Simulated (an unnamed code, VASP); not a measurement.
Two plane-wave programs on MgSe

```
Mg Se
1.0
     0.01440    2.98390    2.94649
     2.98390    0.01440    2.94649
     2.99830    2.99830    0.00000
Mg Se
1 1
Direct
  0.00099 0.00099 0.99901
  0.24901 0.24901 0.25099
```

Alike in both runs: task single point; functional PBEsol; k mesh 6 × 6 × 6; no spin polarisation.

|  | VASP | unnamed code |
| --- | --- | --- |
| version | VASP 6.6.1 | unnamed code |
| potentials or method | VASP PAW PBE potentials, release 64 (Mg, Se) | scalar-relativistic, plane waves, PAW |
| plane-wave cutoff (eV) | 600 | 420 |
| occupations | gaussian, width 0.01 eV | fixed |
| valence electrons in the cell | 8 | 26 |

VASP gave:

| Property | Result |
| --- | --- |
| gap on the k mesh at the Fermi level (eV) | 2.49 |
| least direct gap on the mesh (eV) | 2.49 |

Task: What did the unnamed code give for the same quantities?

Result: gap on the k mesh at the Fermi level (eV): 2.48; least direct gap on the mesh (eV): 2.48.

VASP's potentials were made for PBE, not for PBEsol. VASP's potentials hold 8 valence electrons a cell and the unnamed code's 26, so a difference there can come from the potentials and not from the codes.

Cost of the runs:

- unnamed code: 3.2 s of wall time on 4 threads of an Arm Neoverse N1, started by `dft run input.yaml --threads 4 --pin off --max-ram 8192MiB --backend cpu --events-out ev --progress --plain --runs-dir out`.

Each run was timed once on a host shared with other jobs, which can slow it. A run may also have computed things that aren't shown. The unnamed code was a development build. These times show the scale of the cost.
